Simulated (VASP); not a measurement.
# SiRu (P2_13) in VASP: a series of runs

SiRu is run at these levels: LDA; tasks: relaxation of cell and atoms.

All numbers are computed with VASP 6.6.1; they aren't measurements. Logs are shortened: lines on timing, memory, paths and dates and some standing lists are left out, and cuts for length are marked.

## 1. The cell of the first run

It takes space group P2_13 (No. 198, cubic). Conventional cell: a = 4.629 Å, b = 4.629 Å, c = 4.629 Å, α = 90.00°, β = 90.00°, γ = 90.00°. Ru (site symmetry 3) has 7 Si at 2.34 to 2.65 Å and 6 Ru at 2.84 Å within 3.1 Å. Si (site symmetry 3) has 7 Ru at 2.34 to 2.65 Å and 6 Si at 2.88 Å within 3.1 Å.

## 2. Relaxation of cell and atoms, LDA (12.40 Å³/atom)

File POSCAR:

```
SiRu
1.0
    4.6287732582      0.0000000000      0.0000000000
    0.0000000000      4.6287732582      0.0000000000
    0.0000000000      0.0000000000      4.6287732582
Ru Si
4 4
Direct
    0.1294055100      0.1294055100      0.1294055100
    0.3705944900      0.8705944900      0.6294055100
    0.6294055100      0.3705944900      0.8705944900
    0.8705944900      0.6294055100      0.3705944900
    0.8375777300      0.8375777300      0.8375777300
    0.6624222700      0.1624222700      0.3375777300
    0.3375777300      0.6624222700      0.1624222700
    0.1624222700      0.3375777300      0.6624222700
```

File INCAR.step1:

```
GGA = CA ; ISMEAR = 0
SIGMA = 0.03 ; LWAVE = F
LCHARG = F ; NSW = 80
PREC = Accurate ; LASPH = T
LREAL = F ; ALGO = Normal
EDIFF = 1E-6 ; NELM = 120
GGA_COMPAT = F ; IBRION = 2
ISIF = 3 ; EDIFFG = -0.005
NELMIN = 4 ; ENCUT = 370
EFERMI = MIDGAP ; KPAR = 2
POTIM = 0.5
```

File INCAR.step3:

```
GGA = CA ; ISMEAR = 0
SIGMA = 0.03 ; LWAVE = F
LCHARG = F ; PREC = Accurate
LASPH = T ; LREAL = F
ALGO = Normal ; EDIFF = 1E-6
NELM = 120 ; GGA_COMPAT = F
ISIF = 2 ; ENCUT = 370
EFERMI = MIDGAP ; KPAR = 2
```

File KPOINTS:

```
Automatic mesh
0
Gamma
  4 4 4
  0 0 0
```

Potentials or basis: VASP PAW LDA potentials, release 64 (Ru_pv, Si).

On the command line:

```sh
$ cat potpaw_LDA.64/Ru_pv/POTCAR potpaw_LDA.64/Si/POTCAR > POTCAR
$ cp INCAR.step1 INCAR
$ cp POSCAR.step1 POSCAR
$ mpirun -np 2 vasp_std > vasp.out
$ cp CONTCAR POSCAR
$ mpirun -np 2 vasp_std > vasp.out
$ cp CONTCAR POSCAR
$ cp INCAR.step3 INCAR
$ mpirun -np 2 vasp_std > vasp.out
```

OUTCAR:

```text
GGA = CA
   ISMEAR = 0
   PREC = Accurate
   LASPH = T
   LREAL = F
   EDIFF = 1E-6
   NELM = 120
   ISIF = 2
   ENCUT = 370
   EFERMI = MIDGAP

 Found     11 irreducible k-points:

 Following reciprocal coordinates:
            Coordinates               Weight
  0.000000  0.000000  0.000000      1.000000
  0.250000  0.000000  0.000000      6.000000
  0.500000  0.000000  0.000000      3.000000
  0.250000  0.250000  0.000000     12.000000
  0.500000  0.250000  0.000000      6.000000
 -0.250000  0.500000  0.000000      6.000000
   k-points           NKPTS =     11   k-points in BZ     NKDIM =     11   number of bands    NBANDS=     43
   number of dos      NEDOS =    301   number of ions     NIONS =      8
   total plane-waves  NPLWV =  27000
   dimension x,y,z NGX =    30 NGY =   30 NGZ =   30
   dimension x,y,z NGXF=    60 NGYF=   60 NGZF=   60
   ions per type =               4   4
   NGX,Y,Z   is equivalent  to a cutoff of  10.70, 10.70, 10.70 a.u.
   NGXF,Y,Z  is equivalent  to a cutoff of  21.40, 21.40, 21.40 a.u.
 SYSTEM =  unknown system
   PREC   = accura    normal or accurate (medium, high low for compatibility)
   ISTART =      0    job   : 0-new  1-cont  2-samecut
   ICHARG =      2    charge: 1-file 2-atom 10-const
   ISPIN  =      1    spin polarized calculation?
   LNONCOLLINEAR =      F non collinear calculations
   LSORBIT =      F    spin-orbit coupling
   LASPH  =      T    aspherical Exc in radial PAW
   ENCUT  =  370.0 eV  27.19 Ry    5.21 a.u.   7.31  7.31  7.31*2*pi/ulx,y,z
   NELM   =    120;   NELMIN=  2; NELMDL=  0     # of ELM steps
   EDIFF  = 0.1E-05   stopping-criterion for ELM
   LREAL  =      F    real-space projection
   EDIFFG = 0.1E-04   stopping-criterion for IOM
   NSW    =      0    number of steps for IOM
   IBRION =     -1    ionic relax: 0-MD 1-quasi-New 2-CG
   NFREE  =      0    steps in history (QN), initial steepest desc. (CG)
   ISIF   =      2    stress and relaxation
   ISYM   =      2    0-nonsym 1-usesym 2-fastsym
   POTIM  = 0.5000    time-step for ionic-motion
   TEBEG  =    0.0;   TEEND  =   0.0 temperature during run

   SCALEE = 1.0000    scale energy and forces
   PSTRESS=    0.0 pullay stress
   NELECT =      72.0000    total number of electrons
   NUPDOWN=      -1.0000    fix difference up-down
   EMIN   =  10.00;   EMAX   =-10.00  energy-range for DOS
   EFERMI =   0.00;   METHOD = MIDGAP
   ISMEAR =     0;   SIGMA  =   0.03  broadening in eV -4-tet -1-fermi 0-gaus
   EFERMI_NEDOS =   21; number of points for ismear=-14 and -15
   IALGO  =     38    algorithm
   IMIX   =      4    mixing-type and parameters
     AMIX     =   0.40;   BMIX     =  1.00
     AMIX_MAG =   1.60;   BMIX_MAG =  1.00
  volume/ion in A,a.u.               =      12.66        85.43
  Fermi-wavevector in a.u.,A,eV,Ry     =   1.461109  2.761096 29.046257  2.134840
  Thomas-Fermi vector in A             =   2.577479
   LORBIT       =      0    0 simple, 1 ext, 2 COOP (PROOUT), +10 PAW based schemes
   GGA     = CA    functional components
   LHFCALC =     F    Hartree Fock is set to
   AEXX    =    0.0000 exact exchange contribution
   IVDW    =     0    specifies the selected vdW correction
   LEPSILON=     F    determine dielectric tensor
   LRPA    =     F    only Hartree local field effects (RPA)

   CSHIFT  =0.1000    complex shift for real part using Kramers Kronig

   OMEGAMAX=  -1.0    maximum frequency
 non-spin polarized calculation
 Gauss-broadening in eV      SIGMA  =   0.03
  energy-cutoff  :      370.00
  volume of cell :      101.28
 maximum number of plane-waves:      1666
 NGX is ok and might be reduce to    30
   NGX = 15   NGY = 15   NGZ = 15

 number of electron      72.0000065 magnetization

 Free energy of the ion-electron system (eV)
  ---------------------------------------------------
  ext. energy  EPLUGINS =         0.00000000
  ---------------------------------------------------
  free energy    TOTEN  =       -72.15346123 eV

  energy without entropy =      -72.15346123  energy(sigma->0) =      -72.15346123

 E-fermi :  12.7978     XC(G=0): -13.2668

 val. band max:       12.6776065855   @ k =   0.2500   0.0000   0.0000
 cond. band min:      12.9202758812   @ k =   0.2500   0.2500   0.0000
 fundamental gap:      0.2426692957
 Fermi energy:        12.7977508958

 k-point     1 :       0.0000    0.0000    0.0000
  band No.  band energies     occupation
      1     -30.1145      2.00000
      2     -30.1145      2.00000
      3     -30.1145      2.00000
      4     -29.9260      2.00000
      5     -29.9260      2.00000
      6     -29.9260      2.00000
[... 35 lines left out ...]
     42      15.9637      0.00000
     43      17.3044      0.00000

 k-point     2 :       0.2500    0.0000    0.0000
  band No.  band energies     occupation
      1     -30.1456      2.00000
      2     -30.1256      2.00000
      3     -30.0580      2.00000
      4     -29.9702      2.00000
      5     -29.9549      2.00000
      6     -29.9267      2.00000
[... 35 lines left out ...]
     42      16.3059      0.00000
     43      16.4996      0.00000

 k-point     3 :       0.5000    0.0000    0.0000
  band No.  band energies     occupation
      1     -30.1446      2.00000
      2     -30.1446      2.00000
      3     -30.0008      2.00000
      4     -30.0008      2.00000
      5     -29.9642      2.00000
      6     -29.9642      2.00000
[... 35 lines left out ...]
     42      15.6180      0.00000
     43      17.6981      0.00000

 k-point     4 :       0.2500    0.2500    0.0000
  band No.  band energies     occupation
      1     -30.1476      2.00000
      2     -30.1135      2.00000
      3     -30.0530      2.00000
      4     -29.9815      2.00000
      5     -29.9609      2.00000
      6     -29.9378      2.00000
[... 35 lines left out ...]
     42      16.3298      0.00000
     43      16.4276      0.00000

 k-point     5 :       0.5000    0.2500    0.0000
  band No.  band energies     occupation
      1     -30.1305      2.00000
      2     -30.1305      2.00000
      3     -30.0108      2.00000
      4     -30.0108      2.00000
      5     -29.9678      2.00000
      6     -29.9678      2.00000
[... 35 lines left out ...]
     42      16.2674      0.00000
     43      16.6782      0.00000

 k-point     6 :      -0.2500    0.5000    0.0000
  band No.  band energies     occupation
      1     -30.1305      2.00000
      2     -30.1305      2.00000
      3     -30.0106      2.00000
      4     -30.0106      2.00000
      5     -29.9681      2.00000
      6     -29.9681      2.00000
[... 35 lines left out ...]
     42      16.1465      0.00000
     43      16.7604      0.00000

 [... further k-points ...]

------------------------ aborting loop because EDIFF is reached ----------------------------------------

  FORCE on cell =-STRESS in cart. coord.  units (eV):
  Direction    XX          YY          ZZ          XY          YZ          ZX
  --------------------------------------------------------------------------------------
  -------------------------------------------------------------------------------------
  Total        0.0256938      0.0256938      0.0256938     -0.0000000      0.0000000     -0.0000000
  in kB        0.4064706      0.4064706      0.4064706     -0.0000000      0.0000000     -0.0000000
  external PRESSURE =       0.4064706 kB  Pullay stress =       0.0000000 kB

 VOLUME and BASIS-vectors are now :
 -----------------------------------------------------------------------------
  energy-cutoff  :      370.00
  volume of cell :      101.28
      direct lattice vectors                 reciprocal lattice vectors
     4.661256789  0.000000000  0.000000000     0.214534415  0.000000000  0.000000000
     0.000000000  4.661256789  0.000000000     0.000000000  0.214534415  0.000000000
     0.000000000  0.000000000  4.661256789     0.000000000  0.000000000  0.214534415

 POSITION                                       TOTAL-FORCE (eV/Angst)
 -----------------------------------------------------------------------------------
      0.61326      0.61326      0.61326        -0.001494     -0.001494     -0.001494
      1.71736      4.04799      2.94389         0.001494      0.001494     -0.001494
      2.94389      1.71736      4.04799        -0.001494      0.001494      0.001494
      4.04799      2.94389      1.71736         0.001494     -0.001494      0.001494
      3.90788      3.90788      3.90788         0.000285      0.000285      0.000285
      3.08401      0.75338      1.57725        -0.000285     -0.000285      0.000285
      1.57725      3.08401      0.75338         0.000285     -0.000285     -0.000285
      0.75338      1.57725      3.08401        -0.000285      0.000285     -0.000285
 -----------------------------------------------------------------------------------
    total drift:                                0.000000      0.000001      0.000000

  FREE ENERGIE OF THE ION-ELECTRON SYSTEM (eV)
  ---------------------------------------------------
  free  energy   TOTEN  =       -72.1534612298 eV

  energy  without entropy=      -72.1534612295  energy(sigma->0) =      -72.15346123
```

Wall time 2.3 min (2 MPI ranks of Intel Xeon Platinum 8259CL at 2.50GHz (Skylake/Cascade Lake), shared host); peak memory 0.15 GiB.

What came out:

- Free energy: -72.1535 eV
- Relaxed volume: 12.66 Å³/atom
- Relaxed cell: a = 4.661 Å, b = 4.661 Å, c = 4.661 Å, α = 90.00°, β = 90.00°, γ = 90.00°
- Space group after relaxing (to 0.1 Å): P2_13 (No. 198)
- Energy gained by relaxing: 9.3 meV/atom
- Ionic steps: 10
- Pressure after relaxing: 0.0 GPa
- Band gap on the k mesh: 0.24 eV (least direct gap 0.34 eV)

Forces on the atoms (eV/Å):
```
Ru  -0.001 -0.001 -0.001
Ru   0.001  0.001 -0.001
Ru  -0.001  0.001  0.001
Ru   0.001 -0.001  0.001
Si   0.000  0.000  0.000
Si   0.000  0.000  0.000
Si   0.000  0.000  0.000
Si   0.000  0.000  0.000
```

Step by step:
```tsv
step	energy change (eV)	largest force (eV/Å)	pressure (GPa)	volume (Å³)
1	0.0000	0.3272	7.12	99.17
2	0.2219	0.3365	-14.15	107.30
3	-0.0556	0.0967	-0.30	101.60
4	-0.0556	0.1014	-0.16	101.55
5	-0.0556	0.1057	-0.02	101.50
6	-0.0572	0.0697	0.00	101.40
7	-0.0584	0.0063	0.09	101.21
8	-0.0584	0.0061	-0.17	101.33
9	-0.0585	0.0024	-0.03	101.28
10	-0.0745	0.0026	0.04	101.28
```

Final structure:
```cif
data_structure
_symmetry_space_group_name_H-M 'P 1'
_symmetry_Int_Tables_number 1
_cell_length_a 4.6613
_cell_length_b 4.6613
_cell_length_c 4.6613
_cell_angle_alpha 90.000
_cell_angle_beta 90.000
_cell_angle_gamma 90.000
_cell_volume 101.28
loop_
_atom_site_label
_atom_site_type_symbol
_atom_site_fract_x
_atom_site_fract_y
_atom_site_fract_z
_atom_site_occupancy
Ru1 Ru 0.13157 0.13157 0.13157 1
Ru2 Ru 0.36843 0.86843 0.63157 1
Ru3 Ru 0.63157 0.36843 0.86843 1
Ru4 Ru 0.86843 0.63157 0.36843 1
Si1 Si 0.83837 0.83837 0.83837 1
Si2 Si 0.66163 0.16163 0.33837 1
Si3 Si 0.33837 0.66163 0.16163 1
Si4 Si 0.16163 0.33837 0.66163 1
```

A k mesh can miss the band edges.

## 3. Relaxation of cell and atoms, LDA (12.40 Å³/atom)

POSCAR is that of step 2.

File INCAR.step1:

```
GGA = CA ; ISMEAR = 0
SIGMA = 0.03 ; LWAVE = F
LCHARG = F ; NSW = 80
PREC = Accurate ; LASPH = T
LREAL = F ; ALGO = Normal
EDIFF = 1E-7 ; NELM = 120
GGA_COMPAT = F ; IBRION = 2
ISIF = 3 ; EDIFFG = -0.002
NELMIN = 4 ; ENCUT = 640
EFERMI = MIDGAP ; KPAR = 2
POTIM = 0.5
```

File INCAR.step4:

```
GGA = CA ; ISMEAR = 0
SIGMA = 0.03 ; LWAVE = F
LCHARG = F ; PREC = Accurate
LASPH = T ; LREAL = F
ALGO = Normal ; EDIFF = 1E-7
NELM = 120 ; GGA_COMPAT = F
ISIF = 2 ; ENCUT = 640
EFERMI = MIDGAP ; KPAR = 2
```

File KPOINTS:

```
Automatic mesh
0
Gamma
  6 6 6
  0 0 0
```

Potentials or basis: VASP PAW LDA potentials, release 64 (Ru_pv, Si).

On the command line:

```sh
$ cat potpaw_LDA.64/Ru_pv/POTCAR potpaw_LDA.64/Si/POTCAR > POTCAR
$ cp INCAR.step1 INCAR
$ cp POSCAR.step1 POSCAR
$ mpirun -np 2 vasp_std > vasp.out
$ cp CONTCAR POSCAR
$ mpirun -np 2 vasp_std > vasp.out
$ cp CONTCAR POSCAR
$ mpirun -np 2 vasp_std > vasp.out
$ cp CONTCAR POSCAR
$ cp INCAR.step4 INCAR
$ mpirun -np 2 vasp_std > vasp.out
```

OUTCAR:

```text
GGA = CA
   ISMEAR = 0
   PREC = Accurate
   LASPH = T
   LREAL = F
   EDIFF = 1E-7
   NELM = 120
   ISIF = 2
   ENCUT = 640
   EFERMI = MIDGAP

 ion  position               nearest neighbor table
   1  0.131  0.131  0.131-   5 2.37   6 2.40   7 2.40   8 2.40   7 2.66   8 2.66   6 2.66   3 2.86
                             4 2.86   2 2.86   2 2.86   4 2.86   3 2.86
   2  0.369  0.869  0.631-   6 2.37   5 2.40   7 2.40   8 2.40   7 2.66   8 2.66   5 2.66   1 2.86
                             1 2.86   3 2.86   3 2.86   4 2.86   4 2.86
   3  0.631  0.369  0.869-   7 2.37   6 2.40   5 2.40   8 2.40   8 2.66   6 2.66   5 2.66   1 2.86
                             4 2.86   2 2.86   2 2.86   4 2.86   1 2.86
   4  0.869  0.631  0.369-   8 2.37   6 2.40   7 2.40   5 2.40   6 2.66   5 2.66   7 2.66   1 2.86
                             3 2.86   2 2.86   1 2.86   2 2.86   3 2.86
   5  0.838  0.838  0.838-   1 2.37   2 2.40   3 2.40   4 2.40   3 2.66   4 2.66   2 2.66   6 2.90
                             7 2.90   8 2.90   6 2.90   8 2.90   7 2.90
   6  0.662  0.162  0.338-   2 2.37   1 2.40   3 2.40   4 2.40   3 2.66   4 2.66   1 2.66   8 2.90
                             5 2.90   5 2.90   7 2.90   7 2.90   8 2.90
   7  0.338  0.662  0.162-   3 2.37   2 2.40   1 2.40   4 2.40   4 2.66   2 2.66   1 2.66   8 2.90
[... 220 lines left out ...]
      5     -29.9929      2.00000
      6     -29.9929      2.00000
[... 1093 lines left out ...]
     42      16.9469      0.00000
     43      16.9469      0.00000

------------------------ aborting loop because EDIFF is reached ----------------------------------------

  FORCE on cell =-STRESS in cart. coord.  units (eV):
  Direction    XX          YY          ZZ          XY          YZ          ZX
  --------------------------------------------------------------------------------------
  -------------------------------------------------------------------------------------
  Total        0.0051564      0.0051564      0.0051564     -0.0000000     -0.0000000      0.0000000
  in kB        0.0812460      0.0812460      0.0812460     -0.0000000     -0.0000000      0.0000000
  external PRESSURE =       0.0812460 kB  Pullay stress =       0.0000000 kB

 VOLUME and BASIS-vectors are now :
 -----------------------------------------------------------------------------
  energy-cutoff  :      640.00
  volume of cell :      101.68
      direct lattice vectors                 reciprocal lattice vectors
     4.667496855  0.000000000  0.000000000     0.214247600  0.000000000  0.000000000
     0.000000000  4.667496855  0.000000000     0.000000000  0.214247600  0.000000000
     0.000000000  0.000000000  4.667496855     0.000000000  0.000000000  0.214247600

 POSITION                                       TOTAL-FORCE (eV/Angst)
 -----------------------------------------------------------------------------------
      0.61170      0.61170      0.61170        -0.000371     -0.000371     -0.000371
      1.72205      4.05580      2.94545         0.000371      0.000371     -0.000371
      2.94545      1.72205      4.05580        -0.000371      0.000371      0.000371
      4.05580      2.94545      1.72205         0.000371     -0.000371      0.000371
      3.91209      3.91209      3.91209        -0.000083     -0.000083     -0.000083
      3.08916      0.75541      1.57834         0.000083      0.000083     -0.000083
      1.57834      3.08916      0.75541        -0.000083      0.000083      0.000083
      0.75541      1.57834      3.08916         0.000083     -0.000083      0.000083
 -----------------------------------------------------------------------------------
    total drift:                                0.000000      0.000000     -0.000000

  FREE ENERGIE OF THE ION-ELECTRON SYSTEM (eV)
  ---------------------------------------------------
  free  energy   TOTEN  =       -72.1639923802 eV

  energy  without entropy=      -72.1639923802  energy(sigma->0) =      -72.16399238
```

OUTCAR.step2:

```text
GGA = CA
   ISMEAR = 0
   NSW = 80
   PREC = Accurate
   LASPH = T
   LREAL = F
   EDIFF = 1E-7
   NELM = 120
[... 1368 lines left out ...]
      1.57834      3.08916      0.75541        -0.000083      0.000083      0.000083
      0.75541      1.57834      3.08916         0.000083     -0.000083      0.000083
 -----------------------------------------------------------------------------------
    total drift:                                0.000000      0.000000     -0.000000

  FREE ENERGIE OF THE ION-ELECTRON SYSTEM (eV)
  ---------------------------------------------------
  free  energy   TOTEN  =       -72.1639923802 eV

  energy  without entropy=      -72.1639923802  energy(sigma->0) =      -72.16399238

 reached required accuracy - stopping structural energy minimisation
```

It took 9.8 min on 2 MPI ranks of Intel Xeon Platinum 8259CL at 2.50GHz (Skylake/Cascade Lake), shared host; peak memory 0.26 GiB.

What came out:

| Item | Value |
| --- | --- |
| Free energy | -72.1640 eV |
| Relaxed volume | 12.71 Å³/atom |
| Relaxed cell | a = 4.667 Å, b = 4.667 Å, c = 4.667 Å, α = 90.00°, β = 90.00°, γ = 90.00° |
| Space group after relaxing (to 0.1 Å) | P2_13 (No. 198) |
| Energy gained by relaxing | 9.0 meV/atom |
| Ionic steps | 12 |
| Pressure after relaxing | 0.0 GPa |
| Band gap on the k mesh | 0.25 eV (least direct gap 0.32 eV) |

The path:
```tsv
step	energy change (eV)	largest force (eV/Å)	pressure (GPa)	volume (Å³)
1	0.0000	0.3162	8.03	99.17
2	0.2685	0.3982	-15.22	108.36
3	-0.0695	0.0641	-0.26	101.93
4	-0.0695	0.0695	-0.09	101.87
5	-0.0695	0.0740	0.06	101.82
6	-0.0702	0.0491	0.06	101.75
7	-0.0708	0.0140	0.15	101.63
8	-0.0706	0.0140	-0.43	101.83
9	-0.0708	0.0077	-0.02	101.69
10	-0.0708	0.0005	0.00	101.68
11	-0.0719	0.0006	0.01	101.68
12	-0.0719	0.0006	0.01	101.68
```

Final structure:
```
Ru Si
1.0
     4.66750    0.00000    0.00000
     0.00000    4.66750    0.00000
     0.00000    0.00000    4.66750
Ru Si
4 4
Direct
  0.13106 0.13106 0.13106
  0.36894 0.86894 0.63106
  0.63106 0.36894 0.86894
  0.86894 0.63106 0.36894
  0.83816 0.83816 0.83816
  0.66184 0.16184 0.33816
  0.33816 0.66184 0.16184
  0.16184 0.33816 0.66184
```
